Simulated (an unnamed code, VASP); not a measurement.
# InSe in VASP and in the unnamed code

```
In Se
1.0
     4.03400   -0.00124   -0.00005
    -2.01808    3.49534    0.00035
    -0.00021    0.00158   16.75702
In Se
4 4
Direct
  0.33202 0.66594 0.16664
  0.66797 0.33406 0.66666
  0.33199 0.66590 0.33334
  0.66805 0.33404 0.83337
  0.33475 0.66751 0.58996
  0.66523 0.33277 0.08991
  0.33470 0.66728 0.91007
  0.66528 0.33249 0.41004
```

Change from the starting cell: atom 6 moved 0.75 Å; relaxed back.

Alike in both runs: functional PBE; dispersion D3(BJ); k mesh 6 × 6 × 2; occupations gaussian, width 0.03 eV; no spin polarisation.

The unnamed code relaxed the structure, and its values are those at the end. VASP's run is a single point on that final structure, the one shown.

|  | VASP | unnamed code |
| --- | --- | --- |
| version | VASP 6.6.1 | unnamed code |
| potentials or method | VASP PAW PBE potentials, release 64 (In_d, Se) | scalar-relativistic, plane waves, PAW |
| plane-wave cutoff (eV) | 520 | 420 |
| valence electrons in the cell | 76 | 116 |

```tsv
	VASP	unnamed code	unnamed code less VASP
gap on the k mesh at the Fermi level (eV)	0.34	0.36	+0.013
least direct gap on the mesh (eV)	0.34	0.36	+0.013
pressure (GPa)	0.0	0.0	-0.04
rms of the force components (eV/Å)	0.007	0.002	-0.0053
```

VASP's potentials hold 76 valence electrons a cell and the unnamed code's 116, so a difference there can come from the potentials and not from the codes.

Run times:

- unnamed code: 278 s of wall time on 2 threads of an Intel Xeon Platinum 8488C (Sapphire Rapids), started by `dft run input.yaml --threads 2 --pin off --max-ram 5120MiB --backend cpu --events-out ev --progress --plain --runs-dir out`.

Each time is that of a single run on a shared host, so it is rough. The unnamed code's time covers its whole relaxation, of 8 steps. The unnamed code was a development build. These times show the scale of the cost.
